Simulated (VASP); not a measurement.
# Ti12Si in VASP: single point with PBE

Aim: the single point of Ti12Si with PBE.

Program: VASP 6.6.1. These are calculated values, not measurements. Logs are shortened: lines on timing, memory, paths and dates and some standing lists are left out, and cuts for length are marked.

### Step 1. The cell of the first run

The cell holds a slab with vacuum, 13 atoms: a = 5.876 Å, b = 4.650 Å, c = 21.284 Å, α = 90.00°, β = 90.00°, γ = 90.00°.

### Step 2. Single point, PBE

File INCAR:

```
  PREC = Accurate
  ENCUT = 520
  EDIFF = 1E-6
  ISMEAR = 0
  SIGMA = 0.1
  LREAL = False
  LASPH = True
  NELM = 100
  ALGO = Normal
  ISIF = 2
  LWAVE = False
  LCHARG = False
  LDIPOL = True
  IDIPOL = 3
  DIPOL = 0.5 0.5 0.344
  GGA = PE
  NBANDS = 86
```

File KPOINTS:

```
regular mesh
0
Gamma
  5 6 1
```

File POSCAR:

```
Ti12Si
1.0
    5.8763264169      0.0000000000      0.0000000000
    0.0000000000      4.6504654180      0.0000000000
    0.0000000000      0.0000000000     21.2842241681
Ti Si
12 1
Direct
    0.0000000000      0.7500000000      0.1879326194
    0.5000000000      0.7500000000      0.1879326194
    0.2500000000      0.2500000000      0.2277825408
    0.7500000000      0.2500000000      0.2277825408
    0.2500000000      0.7500000000      0.3074823836
    0.7500000000      0.7500000000      0.3074823836
    0.0000000000      0.2500000000      0.3461292001
    0.5000000000      0.2500000000      0.3461292001
    0.0000000000      0.7500000000      0.4220680055
    0.5000000000      0.7500000000      0.4220680055
    0.2500000000      0.2500000000      0.4596937192
    0.7500000000      0.2500000000      0.4596937192
    0.2500000000      0.2500000000      0.5721874153
```

Potentials or basis: VASP PAW PBE potentials, release 64 (Ti_sv, Si).

Started as:

```bash
$ cat potpaw_PBE.64/Ti_sv/POTCAR potpaw_PBE.64/Si/POTCAR > POTCAR
$ mpirun -np 1 vasp_std > vasp.out
```

OUTCAR:

```text
PREC = Accurate
   ENCUT = 520
   EDIFF = 1E-6
   ISMEAR = 0
   LREAL = False
   LASPH = True
   NELM = 100
   ISIF = 2
   GGA = PE

 ion  position               nearest neighbor table
   1  0.000  0.750  0.188-   3 2.88   4 2.88   3 2.88   4 2.88
   2  0.500  0.750  0.188-   3 2.88   4 2.88   3 2.88   4 2.88
   3  0.250  0.250  0.228-   1 2.88   2 2.88   1 2.88   2 2.88   5 2.88   5 2.88   8 2.92   7 2.92

   4  0.750  0.250  0.228-   1 2.88   2 2.88   1 2.88   2 2.88   6 2.88   6 2.88   8 2.92   7 2.92

   5  0.250  0.750  0.307-   9 2.85  10 2.85   7 2.87   8 2.87   7 2.87   8 2.87   3 2.88   3 2.88

   6  0.750  0.750  0.307-   9 2.85  10 2.85   7 2.87   8 2.87   7 2.87   8 2.87   4 2.88   4 2.88

   7  0.000  0.250  0.346-  11 2.83  12 2.83   9 2.83   9 2.83   5 2.87   5 2.87   6 2.87   6 2.87
                             3 2.92   4 2.92
   8  0.500  0.250  0.346-  11 2.83  12 2.83  10 2.83  10 2.83   5 2.87   5 2.87   6 2.87   6 2.87
                             3 2.92   4 2.92
   9  0.000  0.750  0.422-   7 2.83   7 2.83   5 2.85   6 2.85  12 2.86  11 2.86  11 2.86  12 2.86

  10  0.500  0.750  0.422-   8 2.83   8 2.83   5 2.85   6 2.85  12 2.86  11 2.86  11 2.86  12 2.86

  11  0.250  0.250  0.460-  13 2.39   8 2.83   7 2.83  10 2.86   9 2.86   9 2.86  10 2.86
  12  0.750  0.250  0.460-   7 2.83   8 2.83   9 2.86  10 2.86   9 2.86  10 2.86
  13  0.250  0.250  0.572-  11 2.39

  LATTYP: Found a simple orthorhombic cell.
 ALAT       =     4.6504654180
 B/A-ratio  =     1.2635996376
 C/A-ratio  =     4.5767944184

  Lattice vectors:

 A1 = (   0.0000000000,  -4.6504654180,   0.0000000000)
 A2 = (   5.8763264169,   0.0000000000,   0.0000000000)
 A3 = (   0.0000000000,   0.0000000000,  21.2842241681)

Analysis of symmetry for initial positions (statically):
=====================================================================
 Subroutine PRICEL returns:
 Original cell was already a primitive cell.

 Routine SETGRP: Setting up the symmetry group for a
 simple orthorhombic supercell.

 Subroutine GETGRP returns: Found  4 space group operations
 (whereof  1 operations were pure point group operations)
 out of a pool of  8 trial point group operations.

The static configuration has the point symmetry C_1 .
 The point group associated with its full space group is C_2v.

Analysis of symmetry for dynamics (positions and initial velocities):
=====================================================================
 Subroutine PRICEL returns:
 Original cell was already a primitive cell.

 Routine SETGRP: Setting up the symmetry group for a
 simple orthorhombic supercell.
[... 138 lines left out ...]
  Thomas-Fermi vector in A             =   2.171825
   LORBIT       =      0    0 simple, 1 ext, 2 COOP (PROOUT), +10 PAW based schemes
   GGA     = PE    functional components
   LHFCALC =     F    Hartree Fock is set to
   AEXX    =    0.0000 exact exchange contribution
   IVDW    =     0    specifies the selected vdW correction
   LEPSILON=     F    determine dielectric tensor
   LRPA    =     F    only Hartree local field effects (RPA)
 non-spin polarized calculation
 Gauss-broadening in eV      SIGMA  =   0.10
  energy-cutoff  :      520.00
  volume of cell :      581.65
 maximum number of plane-waves:     15708
 NGX is ok and might be reduce to    48

 dipolmoment           0.000000      0.000000     -0.000643 electrons x Angstroem

 number of electron     148.0000021 magnetization

 dipolmoment           0.000000      0.000000      0.198602 electrons x Angstroem

 Free energy of the ion-electron system (eV)
  ---------------------------------------------------
  ext. energy  EPLUGINS =         0.00000000
  ---------------------------------------------------
  free energy    TOTEN  =       -91.06510713 eV

  energy without entropy =      -90.96045767  energy(sigma->0) =      -91.01278240

 E-fermi :   0.6424     XC(G=0):  -5.5411

 val. band max:        0.6270851034   @ k =   0.4000   0.1667   0.0000
 cond. band min:       0.6527262059   @ k =   0.2000   0.3333   0.0000
 fundamental gap:      0.0256411025
 Fermi energy:         0.6423756402

 k-point     1 :       0.0000    0.0000    0.0000
  band No.  band energies     occupation
      1     -56.4057      2.00000
      2     -56.3612      2.00000
      3     -56.2798      2.00000
      4     -56.1791      2.00000
      5     -56.1276      2.00000
      6     -56.1193      2.00000
[... 1057 lines left out ...]
     85       1.1004      0.00000
     86       1.2571      0.00000

------------------------ aborting loop because EDIFF is reached ----------------------------------------

 vacuum level on the upper side and lower side of the slab       (xc-potential included)         0.412        -0.825

  FORCE on cell =-STRESS in cart. coord.  units (eV):
  Direction    XX          YY          ZZ          XY          YZ          ZX
  --------------------------------------------------------------------------------------
  -------------------------------------------------------------------------------------
  Total       -6.1991470     -4.8811969     -2.2743824      0.0000000      0.0000000      0.0000000
  in kB      -17.0758512    -13.4454936     -6.2648967      0.0000000      0.0000000      0.0000000
  external PRESSURE =     -12.2620805 kB  Pullay stress =       0.0000000 kB

 VOLUME and BASIS-vectors are now :
 -----------------------------------------------------------------------------
  energy-cutoff  :      520.00
  volume of cell :      581.65
      direct lattice vectors                 reciprocal lattice vectors
     5.876326417  0.000000000  0.000000000     0.170174345  0.000000000  0.000000000
     0.000000000  4.650465418  0.000000000     0.000000000  0.215032241  0.000000000
     0.000000000  0.000000000 21.284224168     0.000000000  0.000000000  0.046983155

 POSITION                                       TOTAL-FORCE (eV/Angst)
 -----------------------------------------------------------------------------------
      0.00000      3.48785      4.00000        -0.020521      0.000000      0.272201
      2.93816      3.48785      4.00000         0.020521     -0.000000      0.272201
      1.46908      1.16262      4.84817         0.000000      0.000000      0.122769
      4.40724      1.16262      4.84817         0.000000      0.000000      0.093725
      1.46908      3.48785      6.54452         0.000000      0.000000     -0.318276
      4.40724      3.48785      6.54452         0.000000      0.000000     -0.483750
      0.00000      1.16262      7.36709         0.057212      0.000000      0.053267
      2.93816      1.16262      7.36709        -0.057212     -0.000000      0.053267
      0.00000      3.48785      8.98339        -0.218258      0.000000      0.218456
      2.93816      3.48785      8.98339         0.218258     -0.000000      0.218456
      1.46908      1.16262      9.78422         0.000000      0.000000     -1.516469
      4.40724      1.16262      9.78422         0.000000      0.000000      1.005105
      1.46908      1.16262     12.17857         0.000000      0.000000      0.009050
 -----------------------------------------------------------------------------------
    total drift:                                0.000000      0.000000      0.000585

  FREE ENERGIE OF THE ION-ELECTRON SYSTEM (eV)
  ---------------------------------------------------
  free  energy   TOTEN  =       -91.0651071304 eV

  energy  without entropy=      -90.9604576730  energy(sigma->0) =      -91.01278240

 vacuum level on the upper side and lower side of the slab         5.478         4.203
```

OSZICAR:

```text
N       E                     dE             d eps       ncg     rms          rms(c)
DAV:   1     0.189582558558E+04    0.18958E+04   -0.79461E+04  2376   0.174E+03
DAV:   2     0.175819738412E+03   -0.17200E+04   -0.16958E+04  2082   0.562E+02
DAV:   3    -0.481431712822E+02   -0.22396E+03   -0.21793E+03  3312   0.177E+02
[... 30 lines left out ...]
DAV:  34    -0.910650985533E+02   -0.11090E-04   -0.20421E-06  1640   0.536E-03    0.260E-03
DAV:  35    -0.910651023697E+02   -0.38165E-05   -0.45935E-07  1352   0.370E-03    0.178E-03
DAV:  36    -0.910651043775E+02   -0.20077E-05   -0.19913E-07  1272   0.175E-03    0.176E-03
DAV:  37    -0.910651064724E+02   -0.20949E-05   -0.28410E-07  1312   0.212E-03    0.111E-03
DAV:  38    -0.910651071304E+02   -0.65800E-06   -0.20503E-07  1288   0.184E-03
   1 F= -.91065107E+02 E0= -.91012782E+02  d E =-.104649E+00
```

Wall time 21 min (1 thread of Intel Xeon 6975P-C (Granite Rapids), shared host); peak memory 0.81 GiB.

Results:

```
Free energy            : -91.0651 eV
Largest force          : 1.516 eV/Å
Band gap on the k mesh : zero (bands 74 and 75 overlap by 0.22 eV)
```

Forces on the atoms (eV/Å):
```
Ti  -0.021  0.000  0.272
Ti   0.021  0.000  0.272
Ti   0.000  0.000  0.123
Ti   0.000  0.000  0.094
Ti   0.000  0.000 -0.318
Ti   0.000  0.000 -0.484
Ti   0.057  0.000  0.053
Ti  -0.057  0.000  0.053
Ti  -0.218  0.000  0.218
Ti   0.218  0.000  0.218
Ti   0.000  0.000 -1.516
Ti   0.000  0.000  1.005
Si   0.000  0.000  0.009
```

The gap in the log of VASP goes by the Fermi energy; the results here count the filled bands.